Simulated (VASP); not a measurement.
# CaO (Fm-3m) in VASP: settings compared, part 2 of 2

VASP 6.6.1. Earlier steps stand in the parts before.

## 3. Single point, PBE-based screened hybrid with 35 % exact exchange

Contents of POSCAR:

```
CaO
1.0
    0.0000000000      2.3975501188      2.3975501188
    2.3975501188      0.0000000000      2.3975501188
    2.3975501188      2.3975501188      0.0000000000
Ca O
1 1
Direct
    0.0000000000      0.0000000000      0.0000000000
    0.5000000000      0.5000000000      0.5000000000
```

Contents of INCAR.step1:

```
ALGO     = Normal         # electronic algorithm
EDIFF    = 1E-5           # SCF threshold, eV
ENCUT    = 520            # plane-wave cutoff, eV
GGA      = PE             # functional
GGA_COMPAT= False        
ISIF     = 2              # what is computed and relaxed
ISMEAR   = 0              # smearing method
LASPH    = True           # aspherical terms in the spheres
LCHARG   = False          # write CHGCAR
LREAL    = False          # projectors in reciprocal space
LWAVE    = True           # write WAVECAR
NBANDS   = 15             # bands
NELM     = 120            # most SCF steps
PREC     = Accurate       # precision mode
SIGMA    = 0.01           # smearing width, eV
```

Contents of INCAR.step2:

```
AEXX     = 0.35           # exact-exchange fraction
ALGO     = Normal         # electronic algorithm
EDIFF    = 1E-6           # SCF threshold, eV
ENCUT    = 520            # plane-wave cutoff, eV
GGA      = PE             # functional
GGA_COMPAT= False        
HFSCREEN = 0.3            # screening, 1/A
ISIF     = 2              # what is computed and relaxed
ISMEAR   = 0              # smearing method
ISTART   = 1            
LASPH    = True           # aspherical terms in the spheres
LCHARG   = False          # write CHGCAR
LHFCALC  = True           # exact exchange
LREAL    = False          # projectors in reciprocal space
LWAVE    = False          # write WAVECAR
NBANDS   = 15             # bands
NELM     = 120            # most SCF steps
PREC     = Accurate       # precision mode
PRECFOCK = Normal       
SIGMA    = 0.01           # smearing width, eV
```

Contents of KPOINTS:

```
k-points
0
Gamma
  4 4 4
```

Potentials or basis: VASP PAW PBE potentials, release 64 (Ca_sv, O).

Run with:

```bash
$ cat potpaw_PBE.64/Ca_sv/POTCAR potpaw_PBE.64/O/POTCAR > POTCAR
$ cp INCAR.step1 INCAR
$ mpirun -np 1 vasp_std > vasp.out
$ cp INCAR.step2 INCAR
$ mpirun -np 1 vasp_std > vasp.out
```

OUTCAR:

```text
AEXX = 0.35
   EDIFF = 1E-6
   ENCUT = 520
   GGA = PE
   HFSCREEN = 0.3
   ISIF = 2
   ISMEAR = 0
   ISTART = 1
   LASPH = True
   LHFCALC = True
   LREAL = False
   NELM = 120
   PREC = Accurate
   PRECFOCK = Normal

 ion  position               nearest neighbor table
   1  0.000  0.000  0.000-   2 2.40   2 2.40   2 2.40   2 2.40   2 2.40   2 2.40
   2  0.500  0.500  0.500-   1 2.40   1 2.40   1 2.40   1 2.40   1 2.40   1 2.40

  LATTYP: Found a face centered cubic cell.
 ALAT       =     4.7951002376

  Lattice vectors:

 A1 = (   0.0000000000,   2.3975501188,   2.3975501188)
 A2 = (   2.3975501188,   0.0000000000,   2.3975501188)
 A3 = (   2.3975501188,   2.3975501188,   0.0000000000)

Analysis of symmetry for initial positions (statically):
=====================================================================
 Subroutine PRICEL returns:
 Original cell was already a primitive cell.

 Routine SETGRP: Setting up the symmetry group for a
 face centered cubic supercell.

 Subroutine GETGRP returns: Found 48 space group operations
 (whereof 48 operations were pure point group operations)
 out of a pool of 48 trial point group operations.

The static configuration has the point symmetry O_h .

Analysis of symmetry for dynamics (positions and initial velocities):
=====================================================================
 Subroutine PRICEL returns:
 Original cell was already a primitive cell.

 Routine SETGRP: Setting up the symmetry group for a
 face centered cubic supercell.

 Subroutine GETGRP returns: Found 48 space group operations
 (whereof 48 operations were pure point group operations)
 out of a pool of 48 trial point group operations.

The dynamic configuration has the point symmetry O_h .

 Subroutine INISYM returns: Found 48 space group operations
 (whereof 48 operations are pure point group operations),
 and found     1 'primitive' translations
[... 112 lines left out ...]
   HFSCREENC=   0.3000 screening length for correlation (either q_TF or 0.3 A-1)
   ENCUTFOCK=  -1.0 apply spherical cutoff to Coloumb kernel
   IVDW    =     0    specifies the selected vdW correction
   LEPSILON=     F    determine dielectric tensor
   LRPA    =     F    only Hartree local field effects (RPA)
 non-spin polarized calculation
 Gauss-broadening in eV      SIGMA  =   0.01
  energy-cutoff  :      520.00
  volume of cell :       27.56
 maximum number of plane-waves:       754
 NGX is ok and might be reduce to    28

 number of electron      15.9999997 magnetization

 Free energy of the ion-electron system (eV)
  ---------------------------------------------------
  ext. energy  EPLUGINS =         0.00000000
  ---------------------------------------------------
  free energy    TOTEN  =       -15.40462255 eV

  energy without entropy =      -15.40462255  energy(sigma->0) =      -15.40462255

 E-fermi :   1.1743     XC(G=0):  -8.1049

 val. band max:        1.0817599225   @ k =   0.0000   0.0000   0.0000
 cond. band min:       6.7103267768   @ k =   0.5000   0.5000   0.0000
 fundamental gap:      5.6285668542
 Fermi energy:         1.1743013543

 k-point     1 :       0.0000    0.0000    0.0000
  band No.  band energies     occupation
      1     -39.9820      2.00000
      2     -18.6991      2.00000
      3     -18.6991      2.00000
      4     -18.6991      2.00000
      5     -16.4988      2.00000
      6       1.0818      2.00000
      7       1.0818      2.00000
      8       1.0818      2.00000
      9       7.6669      0.00000
     10       9.7042      0.00000
     11       9.7042      0.00000
     12       9.7042      0.00000
     13      11.4002      0.00000
     14      11.4002      0.00000
[... 113 lines left out ...]
      2     -19.2634      2.00000
      3     -19.1526      2.00000
      4     -19.1526      2.00000
      5     -15.6920      2.00000
      6      -0.3155      2.00000
      7      -0.0604      2.00000
      8      -0.0604      2.00000
      9       9.6794      0.00000
     10       9.6794      0.00000
     11      12.1951      0.00000
     12      13.6427      0.00000
     13      14.0209      0.00000
     14      17.3999      0.00000
     15      18.0243      0.00000

------------------------ aborting loop because EDIFF is reached ----------------------------------------

  FORCE on cell =-STRESS in cart. coord.  units (eV):
  Direction    XX          YY          ZZ          XY          YZ          ZX
  --------------------------------------------------------------------------------------
  -------------------------------------------------------------------------------------
  Total        0.0410447      0.0410447      0.0410447     -0.0000000     -0.0000000      0.0000000
  in kB        2.3858012      2.3858012      2.3858012     -0.0000000     -0.0000000      0.0000000
  external PRESSURE =       2.3858012 kB  Pullay stress =       0.0000000 kB

 VOLUME and BASIS-vectors are now :
 -----------------------------------------------------------------------------
  energy-cutoff  :      520.00
  volume of cell :       27.56
      direct lattice vectors                 reciprocal lattice vectors
     0.000000000  2.397550119  2.397550119    -0.208546214  0.208546214  0.208546214
     2.397550119  0.000000000  2.397550119     0.208546214 -0.208546214  0.208546214
     2.397550119  2.397550119  0.000000000     0.208546214  0.208546214 -0.208546214

 POSITION                                       TOTAL-FORCE (eV/Angst)
 -----------------------------------------------------------------------------------
      0.00000      0.00000      0.00000         0.000000     -0.000000     -0.000000
      2.39755      2.39755      2.39755         0.000000      0.000000      0.000000
 -----------------------------------------------------------------------------------
    total drift:                                0.000000      0.000000      0.000000

  FREE ENERGIE OF THE ION-ELECTRON SYSTEM (eV)
  ---------------------------------------------------
  free  energy   TOTEN  =       -15.4046225471 eV

  energy  without entropy=      -15.4046225471  energy(sigma->0) =      -15.40462255
```

Wall time 4.2 min (1 thread of Intel Xeon 8481C, shared host); peak memory 0.26 GiB.

Results:

* Free energy: -15.4046 eV
* Pressure: 0.2 GPa
* Band gap on the k mesh: 5.63 eV (least direct gap 6.05 eV)

Caveat: the k points lie up to 0.57 Å⁻¹ apart; the PAW data sets were made with another functional, which shifts forces and pressure a little. A k mesh can miss the band edges.
